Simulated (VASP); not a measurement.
Set up this calculation in VASP 6.6.1, as the native input.

```yaml
Task: single point
Functional: PBE
Potentials_or_basis: VASP PAW PBE potentials, release 64 (Be)
Cutoff: 520 eV
k_mesh: 2 × 2 × 2
Occupations: fermi-dirac, width 0.24 eV
Spin: no spin polarisation
Dipole_correction: no
Further_INCAR_settings: LREAL = Auto; ALGO = Normal; EDIFF = 1e-06; NBANDS = 60
```

The structure of Be lies in POSCAR:

```
Be
1.0
    6.9826430000      0.0000000000      0.0000000000
   -3.4913210000      6.0471460000      0.0000000000
    0.0000000000      0.0000000000      7.2945340000
Be
36
Direct
    0.0194095353      0.0443184272      0.0253477467
    0.1237610364      0.2659105634      0.2888189979
   -0.0036182526      0.0388778442      0.4912171223
    0.0599108432      0.2224189725      0.7740316242
   -0.0012591245      0.3604675660     -0.0128589434
    0.1185924893      0.5809517415      0.2494196339
   -0.0250737271      0.4094493502      0.4777824053
    0.1409638827      0.5481594127      0.7605146538
    0.0137739843      0.7318659083      0.0245663397
    0.1697174073      0.9675638723      0.2502421676
    0.0563160480      0.7505854828      0.4835401412
    0.1466765039      0.9296451582      0.7875211768
    0.3831904891      0.0050933118      0.0230857790
    0.4927779643      0.2607014946      0.2853095208
    0.3736684152      0.0464847384      0.5003335374
    0.4659508945      0.2321094943      0.7859309450
    0.3689224533      0.3350175438      0.0636366902
    0.4563041334      0.5990594571      0.2754528254
    0.3502626298      0.3459317834      0.5211573488
    0.4682430065      0.5541953179      0.8256181958
    0.3452232622      0.6885562214     -0.0054698491
    0.4663276466      0.8768599270      0.2477197310
    0.3094971066      0.6879939727      0.4917791870
    0.4167032027      0.8686081004      0.7105046052
    0.6626066057      0.0056555605      0.0241961995
    0.7838537197      0.2537064592      0.2766317903
    0.7039144588      0.0382329119      0.5563206642
    0.7878852351      0.2599077317      0.7653264760
    0.7014115458      0.3464609586      0.0264444583
    0.7985355257      0.5837299116      0.2668436394
    0.6549387997      0.3380106913      0.5070920226
    0.7826851088      0.5699878918      0.7530158883
    0.6690694068      0.7161394813      0.0811703667
    0.8012758158      0.9202026874      0.2860635100
    0.7093299334      0.7391751415      0.5207734997
    0.7838450822      0.9078828260      0.8384634303
```

These files were run (other wordings do the same):

INCAR

```
PREC = Accurate
ENCUT = 520
EDIFF = 1E-6
ISMEAR = -1
SIGMA = 0.24
LREAL = Auto
LASPH = True
NELM = 100
ALGO = Normal
ISIF = 2
LWAVE = False
LCHARG = False
GGA = PE
NBANDS = 60
```

KPOINTS

```
regular mesh
0
Gamma
  2 2 2
```

Potentials or basis: VASP PAW PBE potentials, release 64 (Be).

Command:

```console
$ cat potpaw_PBE.64/Be/POTCAR > POTCAR
$ mpirun -np 1 vasp_std > vasp.out
```

It gave:

- Pressure: 0.1 GPa
- Largest force: 3.504 eV/Å
- Band gap on the k mesh: zero (bands 36 and 37 overlap by 0.78 eV)

Caveat: the k points lie up to 0.52 Å⁻¹ apart, too coarse for converged energies and pressures of a metal; the atoms stand as in a frame of molecular dynamics; forces of over 1 eV/Å act on the atoms, so gaps and moduli don't describe the material at rest.

Run time: 9.9 min on 1 thread of Intel(R) Xeon(R) 6975P-C (Granite Rapids) (shared host), peak memory 0.41 GiB.
